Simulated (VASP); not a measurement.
# Si (P1) in VASP: single point with HSE06

Aim: the single point of Si with HSE06.

Program: VASP 6.6.1. These are calculated values, not measurements. Logs are shortened: lines on timing, memory, paths and dates and some standing lists are left out, and cuts for length are marked.

### Step 1. The cell of the first run

The typed cell holds 64 atoms: a = 10.860 Å, b = 10.860 Å, c = 10.860 Å, α = 90.00°, β = 90.00°, γ = 90.00°.

### Step 2. Single point, HSE06

POSCAR reads:

```
Si
1.0
   10.8600000000      0.0000000000      0.0000000000
    0.0000000000     10.8600000000      0.0000000000
    0.0000000000      0.0000000000     10.8600000000
Si
64
Direct
    0.0015600000      0.0017100000     -0.0038400000
    0.0034500000      0.2461900000      0.2516200000
    0.2475500000     -0.0007300000      0.2534200000
    0.2471800000      0.2539900000     -0.0025000000
    0.1281700000      0.1247000000      0.1222300000
    0.1270000000      0.3710800000      0.3782200000
    0.3713100000      0.1263100000      0.3769500000
    0.3739500000      0.3785800000      0.1212800000
    0.0039600000     -0.0022300000      0.4990100000
    0.0000300000      0.2470000000      0.7539700000
    0.2460300000      0.0030100000      0.7499600000
    0.2509900000      0.2522300000      0.4960400000
    0.1287200000      0.1214200000      0.6260600000
    0.1230500000      0.3736900000      0.8786900000
    0.3717900000      0.1289200000      0.8729900000
    0.3777800000      0.3753000000      0.6218300000
    0.0025000000      0.4960100000      0.0028200000
   -0.0034200000      0.7507300000      0.2524400000
    0.2483800000      0.5038100000      0.2465500000
    0.2538400000      0.7482900000     -0.0015500000
    0.1256300000      0.6216400000      0.1288600000
    0.1210000000      0.8775800000      0.3755600000
    0.3754000000      0.6277000000      0.3710000000
    0.3788900000      0.8717200000      0.1254700000
   -0.0014100000      0.4981400000      0.5038800000
   -0.0035300000      0.7537500000      0.7485300000
    0.2523200000      0.5008900000      0.7465000000
    0.2529400000      0.7460200000      0.5023700000
    0.1219300000      0.6251400000      0.6278900000
    0.1228600000      0.8789500000      0.8718800000
    0.3786300000      0.6238400000      0.8729100000
    0.3762100000      0.8713500000      0.6286500000
    0.4960600000      0.0021000000      0.0011400000
    0.4998100000      0.2531100000      0.2460500000
    0.7539900000     -0.0029000000      0.2498700000
    0.7491700000      0.2476400000      0.0039800000
    0.6212300000      0.1285100000      0.1241000000
    0.6268000000      0.3764600000      0.3712500000
    0.8783100000      0.1211200000      0.3768600000
    0.8723400000      0.3745400000      0.1282700000
    0.4973800000      0.0040000000      0.4972900000
    0.5033300000      0.2494300000      0.7474300000
    0.7517600000     -0.0038500000      0.7533700000
    0.7462100000      0.2515600000      0.5017000000
    0.6242100000      0.1284500000      0.6211900000
    0.6289900000      0.3725500000      0.8742800000
    0.8747600000      0.1221800000      0.8789900000
    0.8710700000      0.3781800000      0.6246900000
    0.5012500000      0.5020000000     -0.0039200000
    0.5036100000      0.7463100000      0.2513200000
    0.7478200000      0.4989500000      0.2535800000
    0.7469600000      0.7539600000     -0.0022400000
    0.6279700000      0.6250200000      0.1220000000
    0.6272800000      0.8710300000      0.3780100000
    0.8714500000      0.6260000000      0.3772200000
    0.8736400000      0.8787100000      0.1214200000
    0.5039000000      0.4980500000      0.4987000000
    0.5003600000      0.7467900000      0.7539200000
    0.7460000000      0.5027800000      0.7502900000
    0.7506700000      0.7524900000      0.4960100000
    0.6288200000      0.6215800000      0.6257400000
    0.6233400000      0.8733900000      0.8788000000
    0.8716000000      0.6288400000      0.8732800000
    0.8775300000      0.8756200000      0.6216400000
```

INCAR.step1 reads:

```
SYSTEM = Si
PREC = Accurate
ENCUT = 520
EDIFF = 1E-5
ISMEAR = 0
SIGMA = 0.01
LREAL = Auto
LASPH = .True.
NELM = 80
ALGO = Normal
ISIF = 2
LWAVE = .True.
LCHARG = .False.
NBANDS = 166
GGA = PE
NCORE = 4
```

INCAR.step2 reads:

```
SYSTEM = Si
PREC = Accurate
ENCUT = 520
EDIFF = 1E-7
ISMEAR = 0
SIGMA = 0.01
LREAL = Auto
LASPH = .True.
NELM = 80
ALGO = Normal
ISIF = 2
LWAVE = .False.
LCHARG = .False.
GGA = PE
LHFCALC = .True.
HFSCREEN = 0.2079
PRECFOCK = Fast
NBANDS = 166
ISTART = 1
NCORE = 4
```

KPOINTS reads:

```
Automatic mesh
0
Gamma
  1 1 1
  0 0 0
```

Potentials or basis: VASP PAW PBE potentials, release 64 (Si).

On the command line:

```console
$ cat potpaw_PBE.64/Si/POTCAR > POTCAR
$ cp INCAR.step1 INCAR
$ mpirun -np 4 vasp_gam > vasp.out
$ cp INCAR.step2 INCAR
$ mpirun -np 4 vasp_gam > vasp.out
```

OUTCAR:

```text
SYSTEM = Si
   PREC = Accurate
   ENCUT = 520
   EDIFF = 1E-7
   ISMEAR = 0
   LREAL = Auto
   LASPH = .True.
   NELM = 80
   ISIF = 2
   GGA = PE
   LHFCALC = .True.
   HFSCREEN = 0.2079
   PRECFOCK = Fast
   ISTART = 1

 ion  position               nearest neighbor table
   1  0.002  0.002  0.996-  47 2.29  30 2.31   5 2.36  56 2.36
   2  0.003  0.246  0.252-   6 2.35  39 2.35   5 2.36  40 2.40
   3  0.248  0.999  0.253-  22 2.32   7 2.35   5 2.36  24 2.43
   4  0.247  0.254  0.998-  14 2.27   5 2.34  15 2.35   8 2.35
   5  0.128  0.125  0.122-   4 2.34   1 2.36   2 2.36   3 2.36
   6  0.127  0.371  0.378-  12 2.26   2 2.35  25 2.39  19 2.42
[... 56 lines left out ...]
  63  0.872  0.629  0.873-  52 2.35  26 2.35  59 2.35  17 2.47
  64  0.878  0.876  0.622-  26 2.31   9 2.33  60 2.36  43 2.37

  LATTYP: Found a simple cubic cell.
 ALAT       =    10.8600000000

  Lattice vectors:

 A1 = (  10.8600000000,   0.0000000000,   0.0000000000)
 A2 = (   0.0000000000,  10.8600000000,   0.0000000000)
 A3 = (   0.0000000000,   0.0000000000,  10.8600000000)

Analysis of symmetry for initial positions (statically):
=====================================================================
 Subroutine PRICEL returns:
 Original cell was already a primitive cell.

 Routine SETGRP: Setting up the symmetry group for a
 simple cubic supercell.

 Subroutine GETGRP returns: Found  1 space group operations
 (whereof  1 operations were pure point group operations)
 out of a pool of 48 trial point group operations.

The static configuration has the point symmetry C_1 .

Analysis of symmetry for dynamics (positions and initial velocities):
=====================================================================
 Subroutine PRICEL returns:
 Original cell was already a primitive cell.

 Routine SETGRP: Setting up the symmetry group for a
 simple cubic supercell.

 Subroutine GETGRP returns: Found  1 space group operations
 (whereof  1 operations were pure point group operations)
 out of a pool of 48 trial point group operations.

The dynamic configuration has the point symmetry C_1 .

 Subroutine INISYM returns: Found  1 space group operations
 (whereof  1 operations are pure point group operations),
 and found     1 'primitive' translations

----------------------------------------------------------------------------------------

                                     Primitive cell

  volume of cell :    1280.8241

  direct lattice vectors                    reciprocal lattice vectors
    10.860000000  0.000000000  0.000000000     0.092081031  0.000000000  0.000000000
     0.000000000 10.860000000  0.000000000     0.000000000  0.092081031  0.000000000
     0.000000000  0.000000000 10.860000000     0.000000000  0.000000000  0.092081031

  length of vectors
    10.860000000 10.860000000 10.860000000     0.092081031  0.092081031  0.092081031

  position of ions in fractional coordinates (direct lattice)
     0.001560000  0.001710000  0.996160000
     0.003450000  0.246190000  0.251620000
     0.247550000  0.999270000  0.253420000
     0.247180000  0.253990000  0.997500000
     0.128170000  0.124700000  0.122230000
     0.127000000  0.371080000  0.378220000
[... 56 lines left out ...]
     0.871600000  0.628840000  0.873280000
     0.877530000  0.875620000  0.621640000

  ion indices of the primitive-cell ions
   primitive index   ion index
                 1           1
                 2           2
                 3           3
                 4           4
                 5           5
                 6           6
[... 56 lines left out ...]
                63          63
                64          64

----------------------------------------------------------------------------------------

 KPOINTS: Automatic mesh

Automatic generation of k-mesh.
 Grid dimensions read from file:
 generate k-points for:    1    1    1

 Generating k-lattice:

  Cartesian coordinates                     Fractional coordinates (reciprocal lattice)
     0.092081031  0.000000000  0.000000000     1.000000000  0.000000000  0.000000000
     0.000000000  0.092081031  0.000000000     0.000000000  1.000000000  0.000000000
     0.000000000  0.000000000  0.092081031     0.000000000  0.000000000  1.000000000

  Length of vectors
     0.092081031  0.092081031  0.092081031

  Shift w.r.t. Gamma in fractional coordinates (k-lattice)
     0.000000000  0.000000000  0.000000000

 Subroutine IBZKPT returns following result:
 ===========================================

 Found      1 irreducible k-points:

 Following reciprocal coordinates:
            Coordinates               Weight
  0.000000  0.000000  0.000000      1.000000
   k-points           NKPTS =      1   k-points in BZ     NKDIM =      1   number of bands    NBANDS=    166
   number of dos      NEDOS =    301   number of ions     NIONS =     64
   total plane-waves  NPLWV = 592704
   dimension x,y,z NGX =    84 NGY =   84 NGZ =   84
   dimension x,y,z NGXF=   168 NGYF=  168 NGZF=  168
   ions per type =              64
   NGX,Y,Z   is equivalent  to a cutoff of  12.86, 12.86, 12.86 a.u.
   NGXF,Y,Z  is equivalent  to a cutoff of  25.72, 25.72, 25.72 a.u.
 SYSTEM =  Si
   PREC   = accura    normal or accurate (medium, high low for compatibility)
   ISTART =      1    job   : 0-new  1-cont  2-samecut
   ICHARG =      0    charge: 1-file 2-atom 10-const
   ISPIN  =      1    spin polarized calculation?
   LNONCOLLINEAR =      F non collinear calculations
   LSORBIT =      F    spin-orbit coupling
   LASPH  =      T    aspherical Exc in radial PAW
   ENCUT  =  520.0 eV  38.22 Ry    6.18 a.u.  20.19 20.19 20.19*2*pi/ulx,y,z
   NELM   =     80;   NELMIN=  2; NELMDL=  0     # of ELM steps
   EDIFF  = 0.1E-06   stopping-criterion for ELM
   LREAL  =      T    real-space projection
   EDIFFG = 0.1E-05   stopping-criterion for IOM
   NSW    =      0    number of steps for IOM
   IBRION =     -1    ionic relax: 0-MD 1-quasi-New 2-CG
   NFREE  =      0    steps in history (QN), initial steepest desc. (CG)
   ISIF   =      2    stress and relaxation
   ISYM   =      3    0-nonsym 1-usesym 2-fastsym
   POTIM  = 0.5000    time-step for ionic-motion
   TEBEG  =    0.0;   TEEND  =   0.0 temperature during run
   PSTRESS=    0.0 pullay stress
   NELECT =     256.0000    total number of electrons
   NUPDOWN=      -1.0000    fix difference up-down
   EMIN   =  10.00;   EMAX   =-10.00  energy-range for DOS
   EFERMI =   0.00;   METHOD = LEGACY
   ISMEAR =     0;   SIGMA  =   0.01  broadening in eV -4-tet -1-fermi 0-gaus
   EFERMI_NEDOS =   21; number of points for ismear=-14 and -15
   IALGO  =     38    algorithm
   IMIX   =      1    mixing-type and parameters
     AMIX     =   0.40;   BMIX     =  1.00
     AMIX_MAG =   1.60;   BMIX_MAG =  1.00
  volume/ion in A,a.u.               =      20.01       135.05
  Fermi-wavevector in a.u.,A,eV,Ry     =   0.957176  1.808800 12.465458  0.916185
  Thomas-Fermi vector in A             =   2.086170
   LORBIT       =      0    0 simple, 1 ext, 2 COOP (PROOUT), +10 PAW based schemes
   GGA     = PE    functional components
   LHFCALC =     T    Hartree Fock is set to
   PRECFOCK=fast      Normal, Fast or Accurate (Low or Medium for compatibility)
   ENCUT4O =  -1.0   cutoff for four orbital integrals eV
   NKREDX  =     1    reduce k-point grid by
   NKREDY  =     1    reduce k-point grid by
   NKREDZ  =     1    reduce k-point grid by
   AEXX    =    0.2500 exact exchange contribution
   HFSCREEN=    0.2079 screening length (either q_TF or 0.3 A-1)
   HFSCREENC=   0.2079 screening length for correlation (either q_TF or 0.3 A-1)
   ENCUTFOCK=  -1.0 apply spherical cutoff to Coloumb kernel
   IVDW    =     0    specifies the selected vdW correction
   LEPSILON=     F    determine dielectric tensor
   LRPA    =     F    only Hartree local field effects (RPA)
 non-spin polarized calculation
 Gauss-broadening in eV      SIGMA  =   0.01
  energy-cutoff  :      520.00
  volume of cell :     1280.82
 maximum number of plane-waves:     17229
 NGX is ok and might be reduce to    84

 number of electron     256.0000013 magnetization

 Free energy of the ion-electron system (eV)
  ---------------------------------------------------
  ext. energy  EPLUGINS =         0.00000000
  ---------------------------------------------------
  free energy    TOTEN  =      -394.57814581 eV

  energy without entropy =     -394.57814581  energy(sigma->0) =     -394.57814581

 E-fermi :   5.5712     XC(G=0):  -7.8288

 val. band max:        5.5019128616   @ k =   0.0000   0.0000   0.0000
 cond. band min:       6.7609068780   @ k =   0.0000   0.0000   0.0000
 fundamental gap:      1.2589940164
 Fermi energy:         5.5712066950

 k-point     1 :       0.0000    0.0000    0.0000
  band No.  band energies     occupation
      1      -7.7910      2.00000
      2      -6.6853      2.00000
      3      -6.6428      2.00000
      4      -6.6316      2.00000
      5      -6.5621      2.00000
      6      -6.5417      2.00000
[... 132 lines left out ...]
    139       7.2929      0.00000
    140       7.3637      0.00000
 [bands above 140 left out]

------------------------ aborting loop because EDIFF is reached ----------------------------------------

  FORCE on cell =-STRESS in cart. coord.  units (eV):
  Direction    XX          YY          ZZ          XY          YZ          ZX
  --------------------------------------------------------------------------------------
  -------------------------------------------------------------------------------------
  Total       10.2118557      9.9000109     10.0573666     -1.1157588     -1.2978562      0.5990553
  in kB       12.7739666     12.3838813     12.5807168     -1.3956979     -1.6234827      0.7493557
  external PRESSURE =      12.5795216 kB  Pullay stress =       0.0000000 kB

 VOLUME and BASIS-vectors are now :
 -----------------------------------------------------------------------------
  energy-cutoff  :      520.00
  volume of cell :     1280.82
      direct lattice vectors                 reciprocal lattice vectors
    10.860000000  0.000000000  0.000000000     0.092081031  0.000000000  0.000000000
     0.000000000 10.860000000  0.000000000     0.000000000  0.092081031  0.000000000
     0.000000000  0.000000000 10.860000000     0.000000000  0.000000000  0.092081031

 POSITION                                       TOTAL-FORCE (eV/Angst)
 -----------------------------------------------------------------------------------
      0.01694      0.01857     10.81830         0.065232     -0.187491      0.730825
      0.03747      2.67362      2.73259        -0.338380      0.225408     -0.195155
      2.68839     10.85207      2.75214         0.440113     -0.149311     -0.663410
      2.68437      2.75833     10.83285         0.587279     -0.382518      0.437967
      1.39193      1.35424      1.32742        -0.144318     -0.057101      0.210382
      1.37922      4.02993      4.10747        -0.490226      1.018946     -0.744547
[... 56 lines left out ...]
      9.46558      6.82920      9.48382         0.476484     -0.444639      0.430879
      9.52998      9.50923      6.75101        -0.454816      0.121209      0.100997
 -----------------------------------------------------------------------------------
    total drift:                               -0.004683     -0.007775     -0.004919

  FREE ENERGIE OF THE ION-ELECTRON SYSTEM (eV)
  ---------------------------------------------------
  free  energy   TOTEN  =      -394.5781458127 eV

  energy  without entropy=     -394.5781458127  energy(sigma->0) =     -394.57814581
```

It took 12 min on 4 MPI ranks of Oxide Virtual Turin-like, shared host; peak memory 0.56 GiB.

What came out:

```
Free energy            : -394.5781 eV
Pressure               : 1.3 GPa
Largest force          : 1.447 eV/Å
Band gap on the k mesh : 1.26 eV
```

Forces in eV/Å, atoms in the order of the input:
```
Si   0.065 -0.187  0.731
Si  -0.338  0.225 -0.195
Si   0.440 -0.149 -0.663
Si   0.587 -0.383  0.438
Si  -0.144 -0.057  0.210
Si  -0.490  1.019 -0.745
Si   0.465  0.121 -0.912
Si   0.036  0.040  0.057
Si  -0.378  0.569  0.583
Si  -0.292  0.241 -0.606
Si   1.052 -0.698  0.111
Si   0.096 -0.451  1.214
Si  -0.634  1.016 -0.612
Si   0.230  0.438 -1.060
Si   0.257 -0.171  0.044
Si  -0.077 -0.091  0.134
Si  -0.903  0.764 -0.112
Si   0.058 -0.041 -0.514
Si   0.485 -0.958  0.970
Si  -0.627  0.112  0.061
Si  -0.541  1.071 -0.779
Si   0.848 -1.063  0.040
Si   0.093 -0.733  0.580
Si  -0.474  0.300  0.425
Si   0.132  0.236 -0.541
Si   0.329 -0.335  0.183
Si  -0.357 -0.374  0.530
Si  -0.637  0.554 -0.290
Si   0.263  0.017 -0.213
Si   0.355 -0.735  0.355
Si  -0.680 -0.123  0.092
Si  -0.075  0.642 -0.190
Si   0.135  0.057 -0.280
Si  -0.533 -0.054  0.510
Si  -0.853  0.553  0.116
Si   0.265  0.266 -0.373
Si   0.388 -0.868  0.419
Si  -0.540 -0.613  0.479
Si  -0.404  0.489  0.079
Si   0.501 -0.229  0.157
Si   0.290 -0.817  0.474
Si  -0.433  0.218  0.255
Si  -0.403  0.404 -0.620
Si   0.826 -0.032 -0.749
Si   0.181 -1.010  0.649
Si  -0.410  0.124  0.164
Si  -0.268  0.396 -0.391
Si   0.254 -0.622  0.647
Si   0.309 -0.474  0.242
Si   0.155  0.415 -0.394
Si   0.512  0.570 -0.738
Si   0.613 -0.400  0.508
Si  -0.179 -0.185  0.303
Si  -0.619  0.989 -0.732
Si   0.556 -0.426 -0.190
Si   0.509 -0.534  0.017
Si  -0.368  0.502 -0.299
Si   0.561  0.270 -0.651
Si   0.835 -0.503  0.314
Si   0.091 -0.536  1.262
Si  -0.674  0.950 -0.513
Si  -0.459  0.611 -0.520
Si   0.476 -0.445  0.431
Si  -0.455  0.121  0.101
```

Caveat: the k points lie up to 0.58 Å⁻¹ apart; the PAW data sets were made with another functional, which shifts forces and pressure a little. A k mesh can miss the band edges.
